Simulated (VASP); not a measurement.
Write the native input for VASP 6.6.1 that does the following.

```
Task                   : single point
Functional             : r2SCAN
Potentials or basis    : VASP PAW PBE potentials, release 64 (In_d, Ga_d, N)
Cutoff                 : 660 eV
k mesh                 : 6 × 6 × 3
Occupations            : methfessel-paxton, width 0.117 eV
Spin                   : no spin polarisation
Dipole correction      : no
Further INCAR settings : ALGO = Normal; EDIFF = 1e-06; NBANDS = 26
```

InGaN2:

```xyz
4
Lattice="3.3299 0.0000 0.0000 -1.6649 2.8838 0.0000 0.0000 0.0000 5.4383" Properties=species:S:1:pos:R:3 pbc="T T T"
In    0.0000    0.0000    5.4296
Ga    1.6649    0.9613    2.6939
N     1.6649    0.9613    0.7919
N     0.0000    0.0000    3.2751
```

These files were run (other wordings do the same):

POSCAR

```
InGaN2
1.0
    3.3298955100      0.0000000000      0.0000000000
   -1.6649477501      2.8837740991      0.0000000000
    0.0000000000      0.0000000000      5.4382829758
In Ga N
1 1 2
Direct
    0.0000000000      0.0000000000      0.9984020000
    0.6666666667      0.3333333333      0.4953560000
    0.6666666667      0.3333333333      0.1456170000
    0.0000000000      0.0000000000      0.6022240000
```

INCAR.step1

```
PREC = Accurate
ENCUT = 660
ISMEAR = 1
SIGMA = 0.117
LREAL = False
LASPH = True
NELM = 120
NBANDS = 26
GGA = PE
ALGO = Normal
EDIFF = 1E-5
LWAVE = True
LCHARG = False
GGA_COMPAT = False
```

INCAR.step2

```
PREC = Accurate
ENCUT = 660
EDIFF = 1E-6
ISMEAR = 1
SIGMA = 0.117
LREAL = False
LASPH = True
NELM = 120
ALGO = Normal
ISIF = 2
LWAVE = False
LCHARG = True
METAGGA = R2SCAN
LMIXTAU = True
LELF = True
LVHAR = True
NBANDS = 26
ISTART = 1
GGA_COMPAT = False
```

KPOINTS

```
regular mesh
0
Gamma
  6 6 3
```

Potentials or basis: VASP PAW PBE potentials, release 64 (In_d, Ga_d, N).

Launch:

```bash
$ cat potpaw_PBE.64/In_d/POTCAR potpaw_PBE.64/Ga_d/POTCAR potpaw_PBE.64/N/POTCAR > POTCAR
$ cp INCAR.step1 INCAR
$ mpirun -np 1 vasp_std > vasp.out
$ cp INCAR.step2 INCAR
$ mpirun -np 1 vasp_std > vasp.out
```

It gave:

- Pressure: 6.0 GPa
- Largest force: 0.157 eV/Å
- Band gap on the k mesh: 0.83 eV

Caveat: the cell stands under pressure; the PAW data sets were made with another functional, which shifts forces and pressure a little; spin-orbit coupling is left out, which moves the levels of the heavy elements.

Wall time 3.4 min on 1 thread of Intel Xeon 8259CL (shared host), peak memory 0.21 GiB.
